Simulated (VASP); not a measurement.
**Na: relaxation of cell and atoms with PBEsol**

Na:

```
CELL_PARAMETERS angstrom
-1.35522 1.35522 1.35522
1.35522 -1.35522 1.35522
1.35522 1.35522 -1.35522
ATOMIC_POSITIONS crystal
Na 0.00000 0.00000 0.00000
```

- Program: VASP 6.6.1
- Task: relaxation of cell and atoms
- Functional: PBEsol
- Potentials or basis: VASP PAW PBE potentials, release 64 (Na_pv)
- Cutoff: 500 eV
- k mesh: 22 × 22 × 22
- Occupations: gaussian, width 0.1 eV
- Spin: no spin polarisation
- Target pressure: 48 GPa
- Dipole correction: no
- Further INCAR settings: ALGO = Normal; EDIFF = 1e-07; IBRION = 2; EDIFFG = -0.004; NSW = 70; ISIF = 3

The relaxed volume is 13.67 Å³/atom and the relaxed cell is a = 2.609 Å, b = 2.609 Å, c = 2.609 Å, α = 109.47°, β = 109.47°, γ = 109.47°. The space group after relaxing (to 0.1 Å) is Im-3m (No. 229). The energy change on relaxing (the run minimises the enthalpy) is -1796.7 meV/atom. The ionic steps are 19. The pressure after relaxing is 48.0 GPa. The band gap on the k mesh is zero (an odd number of electrons rules out a gap without spin polarisation).

The path:
| step | energy change (eV) | largest force (eV/Å) | pressure (GPa) | volume (Å³) |
| --- | --- | --- | --- | --- |
| 1 | 0.0000 | 0.0000 | 120.83 | 9.96 |
| 2 | -2.6550 | 0.0000 | 20.34 | 18.00 |
| 3 | -1.8353 | 0.0000 | 46.64 | 13.80 |
| 4 | -1.8036 | 0.0000 | 47.77 | 13.70 |
| 5 | -1.7787 | 0.0000 | 48.66 | 13.61 |
| 6 | -1.7791 | 0.0000 | 48.65 | 13.61 |
| 7 | -1.7802 | 0.0000 | 48.60 | 13.62 |
| 8 | -1.7802 | 0.0000 | 48.61 | 13.62 |
| 9 | -1.7802 | 0.0000 | 48.61 | 13.62 |
| 10 | -1.7803 | 0.0000 | 48.60 | 13.62 |
| 11 | -1.7804 | 0.0000 | 48.60 | 13.62 |
| 12 | -1.7806 | 0.0000 | 48.59 | 13.62 |
| 13 | -1.7810 | 0.0000 | 48.58 | 13.62 |
| 14 | -1.7818 | 0.0000 | 48.55 | 13.62 |
| 15 | -1.7833 | 0.0000 | 48.49 | 13.63 |
| 16 | -1.7865 | 0.0000 | 48.38 | 13.64 |
| 17 | -1.7927 | 0.0000 | 48.15 | 13.66 |
| 18 | -1.8051 | 0.0000 | 47.69 | 13.70 |
| 19 | -1.7967 | 0.0000 | 48.04 | 13.67 |

Final structure:
```
Na
1.0
    -1.50635    1.50635    1.50635
     1.50635   -1.50635    1.50635
     1.50635    1.50635   -1.50635
Na
1
Direct
  0.00000 0.00000 0.00000
```

Levels at points of the mesh, in eV from the Fermi level:
```csv
k point,band 1,band 2,band 3,band 4,band 5,band 6,band 7
"(0.00, 0.00, 0.00)",-25.24,-25.24,-25.24,-6.20,19.49,19.49,19.49
"(0.50, 0.00, 0.00)",-26.01,-25.44,-25.25,1.29,2.15,12.71,16.62
"(0.50, 0.50, 0.50)",-25.71,-25.71,-25.71,5.58,5.58,9.79,9.79
```

It used 160 s of CPU time on 1 thread of Intel Xeon 8481C, on a shared host.

Caveat: the cell is relaxed towards a set pressure, so the run minimises the enthalpy, not the energy; the volume moved by over 15 % at a fixed basis, so the end points are rough; the PAW data sets were made with another functional, which shifts forces and pressure a little. Zero-point motion and thermal expansion aren't in these numbers.
